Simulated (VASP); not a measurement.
# TiH5: single point with PBE

The system is TiH5.

```
CELL_PARAMETERS angstrom
0.00000 2.42980 2.42980
2.42980 0.00000 2.42980
2.42980 2.42980 0.00000
ATOMIC_POSITIONS crystal
Ti 0.00000 0.00000 0.00000
H 0.75000 0.75000 0.75000
H 0.37326 0.37326 0.88022
H 0.37326 0.88022 0.37326
H 0.37326 0.37326 0.37326
H 0.88022 0.37326 0.37326
```

The cell was generated, and may not be a known phase.

```
Program             : VASP 6.6.1
Task                : single point
Functional          : PBE
Potentials or basis : VASP PAW PBE potentials, release 64 (Ti_sv, H)
Cutoff              : 500 eV
k mesh              : 6 × 6 × 6
Occupations         : gaussian, width 0.1 eV
Spin                : no spin polarisation
```

```yaml
Pressure: -0.6 GPa
Largest_force: 0.017 eV/Å
Band_gap_on_the_k_mesh: zero (an odd number of electrons rules out a gap without spin polarisation)
```

Forces on the atoms (eV/Å):
```
Ti   0.000  0.000  0.000
H    0.000  0.000  0.000
H   -0.010 -0.010  0.010
H   -0.010  0.010 -0.010
H    0.010  0.010  0.010
H    0.010 -0.010 -0.010
```

Levels at points of the mesh, in eV from the Fermi level:
```tsv
k point	band 6	band 7	band 8	band 9	band 10	band 11	band 12	band 13
(0.00, 0.00, 0.00)	-1.76	-1.76	-1.76	-0.18	0.60	0.60	3.81	3.81
(0.50, 0.00, 0.00)	-8.18	-2.52	-2.52	0.00	1.40	1.40	2.76	5.18
(0.50, 0.50, 0.00)	-7.65	-5.53	-0.65	-0.65	1.39	1.70	1.70	3.51
```

It took 9.3 s on 1 thread of Intel(R) Xeon(R) Platinum 8375C CPU @ 2.90GHz (Ice Lake), on a shared host, peak memory 0.15 GiB.

Caveat: the k points lie up to 0.37 Å⁻¹ apart, too coarse for converged energies and pressures of a metal; an odd number of electrons without spin polarisation forces a metal; a magnetic or distorted state may lie lower.
